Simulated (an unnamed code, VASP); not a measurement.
**One calculation of BN, two programs**

File POSCAR:

```
BN
1.0
    0.0045325025      1.8130010000      1.8130010000
    1.8175335025      0.0000000000      1.8175335025
    1.8130010000      1.8130010000      0.0045325025
B N
1 1
Direct
    0.0000000000      0.0000000000      0.0000000000
    0.7500000000      0.7500000000      0.7500000000
```

File INCAR.step1:

```
  PREC = Accurate
  ENCUT = 1460
  ISMEAR = 0
  SIGMA = 0.05
  LREAL = False
  LASPH = True
  NELM = 120
  NBANDS = 11
  GGA = PE
  ALGO = Normal
  EDIFF = 1E-5
  LWAVE = True
  LCHARG = False
  GGA_COMPAT = False
```

Contents of INCAR.step2:

```
  PREC = Accurate
  ENCUT = 1460
  EDIFF = 1E-6
  ISMEAR = 0
  SIGMA = 0.05
  LREAL = False
  LASPH = True
  NELM = 120
  ALGO = Normal
  ISIF = 2
  LWAVE = False
  LCHARG = True
  METAGGA = R2SCAN
  LMIXTAU = True
  LELF = True
  LVHAR = True
  NBANDS = 11
  ISTART = 1
  GGA_COMPAT = False
```

File KPOINTS:

```
regular mesh
0
Gamma
  12 12 12
```

Input for the unnamed code:

```yaml
crystal:
  lattice:
    - [0.0045325025, 1.813001, 1.813001]
    - [1.8175335025, 0.0, 1.8175335025]
    - [1.813001, 1.813001, 0.0045325025]
  atoms:
    - { symbol: B, position: [0.0, 0.0, 0.0] }
    - { symbol: "N", position: [0.75, 0.75, 0.75] }
basis:
  ecutwfc: 500
kpoints:
  mp_grid: { grid: [12, 12, 12] }
hamiltonian:
  xc: r2scan
scf:
  occupations: { method: gaussian, width: 0.05 }
output:
  forces: true
  stress: true
  eigenvalues: true
  write_density: true
  write_potential: true
  elf: true
  volumetric_format: npy
```

Change from the starting cell: strain +0.0050 x Voigt [0, 0, 0, 0, 1, 0], atoms carried along.

Alike in both runs: task single point; functional r2SCAN; k mesh 12 × 12 × 12; occupations gaussian, width 0.05 eV; no spin polarisation.

|  | VASP | unnamed code |
| --- | --- | --- |
| version | VASP 6.6.1 | unnamed code |
| potentials or method | VASP PAW PBE potentials, release 64 (B_h, N_h) | scalar-relativistic, plane waves, PAW |
| plane-wave cutoff (eV) | 1460 | 500 |
| valence electrons in the cell | 8 | 8 |

```tsv
	VASP	unnamed code	unnamed code less VASP
gap on the k mesh at the Fermi level (eV)	4.97	4.97	+0.005
least direct gap on the mesh (eV)	9.43	9.44	+0.015
pressure (GPa)	-5.6	-5.1	+0.44
traceless stress, the component that is largest in VASP (GPa)	-2.26	-2.26	+0.003
```

VASP's potentials were made for PBE, not for r2SCAN.

How long it took:

|  | unnamed code | VASP |
| --- | --- | --- |
| wall time | 33 s | not given |
| run on | 1 thread | 1 core |
| processor | AMD EPYC (Zen 3) | Intel Xeon Platinum 8375C (Ice Lake) |
| launch command | `dft run input.yaml --threads 1 --pin off --max-ram 2560MiB --backend cpu --events-out ev --progress --plain --runs-dir out` | `mpirun -np 1 vasp_std > vasp.out` |

Each run was timed once on a host shared with other jobs, which can slow it. A time includes anything else that the run computed. The unnamed code was a development build. These times show the scale of the cost.
